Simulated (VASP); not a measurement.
# Mo (Im-3m) in VASP: single point with PBE

Aim: the single point of Mo with PBE.

Everything below comes from runs of VASP 6.6.1. Logs are shortened: lines on timing, memory, paths and dates and some standing lists are left out, and cuts for length are marked.

### Step 1. The cell of the first run

The structure is cubic, space group Im-3m (No. 229). Conventional cell: a = 3.160 Å, b = 3.160 Å, c = 3.160 Å, α = 90.00°, β = 90.00°, γ = 90.00°. Mo (site symmetry m-3m) has 14 Mo at 2.74 to 3.16 Å within 3.6 Å.

### Step 2. Single point, PBE

Contents of INCAR:

```
SYSTEM = Mo
ALGO     = Normal         ! electronic algorithm
EDIFF    = 1E-6           ! SCF threshold, eV
ENCUT    = 500            ! plane-wave cutoff, eV
GGA      = PE             ! functional
GGA_COMPAT= .False.      
ISIF     = 2              ! what is computed and relaxed
ISMEAR   = 0              ! smearing method
LASPH    = .True.         ! aspherical terms in the spheres
LCHARG   = .False.        ! write CHGCAR
LREAL    = .False.        ! projectors in reciprocal space
LWAVE    = .False.        ! write WAVECAR
NBANDS   = 13             ! bands
NELM     = 120            ! most SCF steps
PREC     = Accurate       ! precision mode
SIGMA    = 0.1            ! smearing width, eV
```

Contents of KPOINTS:

```
k-points
0
Gamma
  18 18 18
  0 0 0
```

Contents of POSCAR:

```
Mo
1.0
   -1.5802206768      1.5802206768      1.5802206768
    1.5802206768     -1.5802206768      1.5802206768
    1.5802206768      1.5802206768     -1.5802206768
Mo
1
Direct
    0.0000000000      0.0000000000      0.0000000000
```

Potentials or basis: VASP PAW PBE potentials, release 64 (Mo_sv).

Launch:

```sh
> cat potpaw_PBE.64/Mo_sv/POTCAR > POTCAR
> mpirun -np 1 vasp_std > vasp.out
```

OUTCAR:

```text
SYSTEM = Mo
   EDIFF = 1E-6
   ENCUT = 500
   GGA = PE
   ISIF = 2
   ISMEAR = 0
   LASPH = .True.
   LREAL = .False.
   NELM = 120
   PREC = Accurate

 ion  position               nearest neighbor table
   1  0.000  0.000  0.000-

  LATTYP: Found a body centered cubic cell.
 ALAT       =     3.1604413536

  Lattice vectors:

 A1 = (  -1.5802206768,   1.5802206768,   1.5802206768)
 A2 = (   1.5802206768,  -1.5802206768,   1.5802206768)
 A3 = (   1.5802206768,   1.5802206768,  -1.5802206768)

Analysis of symmetry for initial positions (statically):
=====================================================================
 Subroutine PRICEL returns:
 Original cell was already a primitive cell.

 Routine SETGRP: Setting up the symmetry group for a
 body centered cubic supercell.

 Subroutine GETGRP returns: Found 48 space group operations
 (whereof 48 operations were pure point group operations)
 out of a pool of 48 trial point group operations.

The static configuration has the point symmetry O_h .

Analysis of symmetry for dynamics (positions and initial velocities):
=====================================================================
 Subroutine PRICEL returns:
 Original cell was already a primitive cell.

 Routine SETGRP: Setting up the symmetry group for a
 body centered cubic supercell.

 Subroutine GETGRP returns: Found 48 space group operations
 (whereof 48 operations were pure point group operations)
 out of a pool of 48 trial point group operations.

The dynamic configuration has the point symmetry O_h .

 Subroutine INISYM returns: Found 48 space group operations
 (whereof 48 operations are pure point group operations),
 and found     1 'primitive' translations

----------------------------------------------------------------------------------------

                                     Primitive cell

  volume of cell :      15.7839

  direct lattice vectors                    reciprocal lattice vectors
    -1.580220677  1.580220677  1.580220677     0.000000000  0.316411503  0.316411503
     1.580220677 -1.580220677  1.580220677     0.316411503  0.000000000  0.316411503
     1.580220677  1.580220677 -1.580220677     0.316411503  0.316411503  0.000000000

  length of vectors
     2.737022499  2.737022499  2.737022499     0.447473439  0.447473439  0.447473439

  position of ions in fractional coordinates (direct lattice)
     0.000000000  0.000000000  0.000000000

  ion indices of the primitive-cell ions
   primitive index   ion index
                 1           1

----------------------------------------------------------------------------------------

 KPOINTS: k-points

Automatic generation of k-mesh.
 Grid dimensions read from file:
 generate k-points for:   18   18   18

 Generating k-lattice:

  Cartesian coordinates                     Fractional coordinates (reciprocal lattice)
     0.000000000  0.017578417  0.017578417     0.055555556  0.000000000  0.000000000
     0.017578417  0.000000000  0.017578417     0.000000000  0.055555556  0.000000000
     0.017578417  0.017578417  0.000000000     0.000000000  0.000000000  0.055555556

  Length of vectors
     0.024859636  0.024859636  0.024859636

  Shift w.r.t. Gamma in fractional coordinates (k-lattice)
     0.000000000  0.000000000  0.000000000

 Subroutine IBZKPT returns following result:
 ===========================================

 Found    195 irreducible k-points:

 Following reciprocal coordinates:
            Coordinates               Weight
  0.000000  0.000000  0.000000      1.000000
  0.055556  0.000000  0.000000     12.000000
  0.111111  0.000000  0.000000     12.000000
  0.166667  0.000000  0.000000     12.000000
  0.222222  0.000000  0.000000     12.000000
  0.277778  0.000000  0.000000     12.000000
[... 16 lines left out ...]
  0.333333  0.111111  0.000000     48.000000
  0.388889  0.111111  0.000000     48.000000
 [... further k-points ...]
   k-points           NKPTS =    195   k-points in BZ     NKDIM =    195   number of bands    NBANDS=     13
   number of dos      NEDOS =    301   number of ions     NIONS =      1
   total plane-waves  NPLWV =   8000
   dimension x,y,z NGX =    20 NGY =   20 NGZ =   20
   dimension x,y,z NGXF=    40 NGYF=   40 NGZF=   40
   ions per type =               1
   NGX,Y,Z   is equivalent  to a cutoff of  12.15, 12.15, 12.15 a.u.
   NGXF,Y,Z  is equivalent  to a cutoff of  24.30, 24.30, 24.30 a.u.
 SYSTEM =  Mo
   PREC   = accura    normal or accurate (medium, high low for compatibility)
   ISTART =      0    job   : 0-new  1-cont  2-samecut
   ICHARG =      2    charge: 1-file 2-atom 10-const
   ISPIN  =      1    spin polarized calculation?
   LNONCOLLINEAR =      F non collinear calculations
   LSORBIT =      F    spin-orbit coupling
   LASPH  =      T    aspherical Exc in radial PAW
   ENCUT  =  500.0 eV  36.75 Ry    6.06 a.u.   4.99  4.99  4.99*2*pi/ulx,y,z
   NELM   =    120;   NELMIN=  2; NELMDL= -5     # of ELM steps
   EDIFF  = 0.1E-05   stopping-criterion for ELM
   LREAL  =      F    real-space projection
   EDIFFG = 0.1E-04   stopping-criterion for IOM
   NSW    =      0    number of steps for IOM
   IBRION =     -1    ionic relax: 0-MD 1-quasi-New 2-CG
   NFREE  =      0    steps in history (QN), initial steepest desc. (CG)
   ISIF   =      2    stress and relaxation
   ISYM   =      2    0-nonsym 1-usesym 2-fastsym
   POTIM  = 0.5000    time-step for ionic-motion
   TEBEG  =    0.0;   TEEND  =   0.0 temperature during run
   PSTRESS=    0.0 pullay stress
   NELECT =      14.0000    total number of electrons
   NUPDOWN=      -1.0000    fix difference up-down
   EMIN   =  10.00;   EMAX   =-10.00  energy-range for DOS
   EFERMI =   0.00;   METHOD = LEGACY
   ISMEAR =     0;   SIGMA  =   0.10  broadening in eV -4-tet -1-fermi 0-gaus
   EFERMI_NEDOS =   21; number of points for ismear=-14 and -15
   IALGO  =     38    algorithm
   IMIX   =      4    mixing-type and parameters
     AMIX     =   0.40;   BMIX     =  1.00
     AMIX_MAG =   1.60;   BMIX_MAG =  1.00
  volume/ion in A,a.u.               =      15.78       106.51
  Fermi-wavevector in a.u.,A,eV,Ry     =   1.572943  2.972432 33.662869  2.474151
  Thomas-Fermi vector in A             =   2.674302
   LORBIT       =      0    0 simple, 1 ext, 2 COOP (PROOUT), +10 PAW based schemes
   GGA     = PE    functional components
   LHFCALC =     F    Hartree Fock is set to
   AEXX    =    0.0000 exact exchange contribution
   IVDW    =     0    specifies the selected vdW correction
   LEPSILON=     F    determine dielectric tensor
   LRPA    =     F    only Hartree local field effects (RPA)
 non-spin polarized calculation
 Gauss-broadening in eV      SIGMA  =   0.10
  energy-cutoff  :      500.00
  volume of cell :       15.78
 maximum number of plane-waves:       418
   NGX =  9   NGY =  9   NGZ =  9

 number of electron      14.0000004 magnetization

 Free energy of the ion-electron system (eV)
  ---------------------------------------------------
  ext. energy  EPLUGINS =         0.00000000
  ---------------------------------------------------
  free energy    TOTEN  =       -10.93494471 eV

  energy without entropy =      -10.93229259  energy(sigma->0) =      -10.93361865

 E-fermi :  12.4557     XC(G=0): -13.3359

 val. band max:       12.4360808833   @ k =   0.3889   0.1111   0.0000
 cond. band min:      12.4594010433   @ k =  -0.3889   0.4444   0.2778
 fundamental gap:      0.0233201600
 Fermi energy:        12.4556511374

 k-point     1 :       0.0000    0.0000    0.0000
  band No.  band energies     occupation
      1     -48.8417      2.00000
      2     -22.1300      2.00000
      3     -22.1300      2.00000
      4     -22.1300      2.00000
      5       5.2345      2.00000
      6      11.0926      2.00000
      7      11.0926      2.00000
      8      11.0926      2.00000
      9      14.0826      0.00000
     10      14.0826      0.00000
     11      27.2554      0.00000
     12      27.2554      0.00000
     13      27.2554      0.00000

 k-point     2 :       0.0556    0.0000    0.0000
  band No.  band energies     occupation
      1     -48.8341      2.00000
      2     -22.1738      2.00000
      3     -22.1435      2.00000
      4     -22.1303      2.00000
      5       5.3702      2.00000
      6      11.0162      2.00000
      7      11.0806      2.00000
      8      11.2192      2.00000
      9      13.9688      0.00000
     10      14.0845      0.00000
     11      27.3573      0.00000
     12      27.4836      0.00000
     13      27.5215      0.00000

 k-point     3 :       0.1111    0.0000    0.0000
  band No.  band energies     occupation
      1     -48.8125      2.00000
      2     -22.2989      2.00000
      3     -22.1823      2.00000
      4     -22.1312      2.00000
      5       5.7580      2.00000
      6      10.8038      2.00000
      7      11.0269      2.00000
      8      11.5939      2.00000
      9      13.7175      0.00000
     10      14.0954      0.00000
     11      27.5998      0.00000
     12      28.1490      0.00000
     13      28.1811      0.00000

 k-point     4 :       0.1667    0.0000    0.0000
  band No.  band energies     occupation
      1     -48.7791      2.00000
      2     -22.4873      2.00000
      3     -22.2413      2.00000
      4     -22.1326      2.00000
      5       6.3312      2.00000
      6      10.4980      2.00000
      7      10.9137      2.00000
      8      12.2005      1.99969
      9      13.5199      0.00000
     10      14.1274      0.00000
     11      27.7654      0.00000
     12      28.8218      0.00000
     13      29.2011      0.00000

 k-point     5 :       0.2222    0.0000    0.0000
  band No.  band energies     occupation
      1     -48.7378      2.00000
      2     -22.7135      2.00000
      3     -22.3129      2.00000
      4     -22.1344      2.00000
      5       6.9467      2.00000
      6      10.1502      2.00000
      7      10.8352      2.00000
      8      13.0105      0.00000
      9      13.5019      0.00000
     10      14.1932      0.00000
     11      27.5232      0.00000
     12      28.8407      0.00000
     13      30.5724      0.00000
[... 257 lines left out ...]
 k-point    22 :       0.2778    0.1111    0.0000
  band No.  band energies     occupation
      1     -48.6406      2.00000
      2     -23.1626      2.00000
      3     -22.4866      2.00000
      4     -22.1948      2.00000
      5       7.8284      2.00000
      6       9.5674      2.00000
      7      11.0689      2.00000
      8      13.5989      0.00000
      9      14.6886      0.00000
     10      15.7905      0.00000
     11      26.0446      0.00000
     12      26.9370      0.00000
     13      31.4642      0.00000

 k-point    23 :       0.3333    0.1111    0.0000
  band No.  band energies     occupation
      1     -48.6083      2.00000
      2     -23.3091      2.00000
      3     -22.5559      2.00000
      4     -22.1979      2.00000
      5       7.7120      2.00000
      6       9.3627      2.00000
      7      11.8103      2.00000
      8      13.8634      0.00000
      9      14.8545      0.00000
     10      16.8918      0.00000
     11      24.9993      0.00000
     12      25.8358      0.00000
     13      30.2219      0.00000

 k-point    24 :       0.3889    0.1111    0.0000
  band No.  band energies     occupation
      1     -48.5872      2.00000
      2     -23.4034      2.00000
      3     -22.6011      2.00000
      4     -22.1997      2.00000
      5       7.5801      2.00000
      6       9.2370      2.00000
      7      12.4361      1.21804
      8      13.9827      0.00000
      9      15.1013      0.00000
     10      17.7573      0.00000
     11      24.0219      0.00000
     12      25.1826      0.00000
     13      29.3157      0.00000

 [... further k-points ...]

------------------------ aborting loop because EDIFF is reached ----------------------------------------

  FORCE on cell =-STRESS in cart. coord.  units (eV):
  Direction    XX          YY          ZZ          XY          YZ          ZX
  --------------------------------------------------------------------------------------
  -------------------------------------------------------------------------------------
  Total        0.0525539      0.0525539      0.0525539      0.0000000      0.0000000     -0.0000000
  in kB        5.3346006      5.3346006      5.3346006      0.0000000      0.0000000     -0.0000000
  external PRESSURE =       5.3346006 kB  Pullay stress =       0.0000000 kB

 VOLUME and BASIS-vectors are now :
 -----------------------------------------------------------------------------
  energy-cutoff  :      500.00
  volume of cell :       15.78
      direct lattice vectors                 reciprocal lattice vectors
    -1.580220677  1.580220677  1.580220677     0.000000000  0.316411503  0.316411503
     1.580220677 -1.580220677  1.580220677     0.316411503  0.000000000  0.316411503
     1.580220677  1.580220677 -1.580220677     0.316411503  0.316411503  0.000000000

 POSITION                                       TOTAL-FORCE (eV/Angst)
 -----------------------------------------------------------------------------------
      0.00000      0.00000      0.00000        -0.000000      0.000000     -0.000000
 -----------------------------------------------------------------------------------
    total drift:                                0.000000     -0.000000      0.000000

  FREE ENERGIE OF THE ION-ELECTRON SYSTEM (eV)
  ---------------------------------------------------
  free  energy   TOTEN  =       -10.9349447115 eV

  energy  without entropy=      -10.9322925914  energy(sigma->0) =      -10.93361865
```

It took 18 s on 1 thread of Intel Xeon 8481C, shared host; peak memory 0.15 GiB.

Results:

```
Free energy            : -10.9349 eV
Pressure               : 0.5 GPa
Band gap on the k mesh : zero (bands 7 and 8 overlap by 5.27 eV)
```

Levels at points of the mesh, in eV from the Fermi level:
```
           k point  band 3  band 4  band 5  band 6  band 7  band 8  band 9  band 10  band 11  band 12
(0.00, 0.00, 0.00)  -34.59  -34.59   -7.22   -1.36   -1.36   -1.36    1.63     1.63    14.80    14.80
(0.50, 0.00, 0.00)  -35.02  -34.60   -5.28   -3.37    1.57    1.65    2.27     4.66    11.48    11.92
(0.50, 0.50, 0.50)  -35.52  -35.52   -5.38   -5.38    3.91    3.91    3.91     8.97     8.97     8.97
```

The gap in the log of VASP goes by the Fermi energy; the results here count the filled bands.